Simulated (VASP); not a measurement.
Input of a VASP 6.6.1 run:

File INCAR:

```
  PREC = Accurate
  ENCUT = 600
  EDIFF = 1E-6
  ISMEAR = -1
  SIGMA = 0.1
  LREAL = False
  LASPH = True
  NELM = 80
  ALGO = Normal
  ISIF = 3
  LWAVE = False
  LCHARG = False
  GGA = PE
  IBRION = 2
  NSW = 60
  EDIFFG = -0.005
```

KPOINTS

```
regular mesh
0
Gamma
  10 10 3
```

The input POSCAR:

```
Pb
1.0
    3.5662277887      0.0000000000      0.0000000000
   -1.7831138944      3.0884438607      0.0000000000
    0.0000000000      0.0000000000     11.5902403133
Pb
4
Direct
    0.0000000000      0.0000000000      0.0000000000
    0.0000000000      0.0000000000      0.5000000000
    0.3333333333      0.6666666667      0.2500000000
    0.6666666667      0.3333333333      0.7500000000
```

Potentials or basis: VASP PAW PBE potentials, release 64 (Pb_d).

Command:

```console
$ cat potpaw_PBE.64/Pb_d/POTCAR > POTCAR
$ mpirun -np 1 vasp_std > vasp.out
```

(1) Predict the space group after relaxing (to 0.1 Å).

(2) Estimate the relaxed cell.

(3) Predict the relaxed volume.

(4) Estimate the band gap on the k mesh.

## Answers

(1) P6_3/mmc (No. 194).

(2) a = 3.573 Å, b = 3.573 Å, c = 11.542 Å, α = 90.00°, β = 90.00°, γ = 120.00°.

(3) 31.91 Å³/atom.

(4) zero (bands 28 and 29 overlap by 6.66 eV).

Caveat: spin-orbit coupling is left out, which moves the levels of the heavy elements.

Cost: the PBE cell relaxation behind this (4 atoms in its input) took 1.9 min on one MPI rank of Intel Xeon 6975P-C (Granite Rapids). The host was shared, so the time is rough.
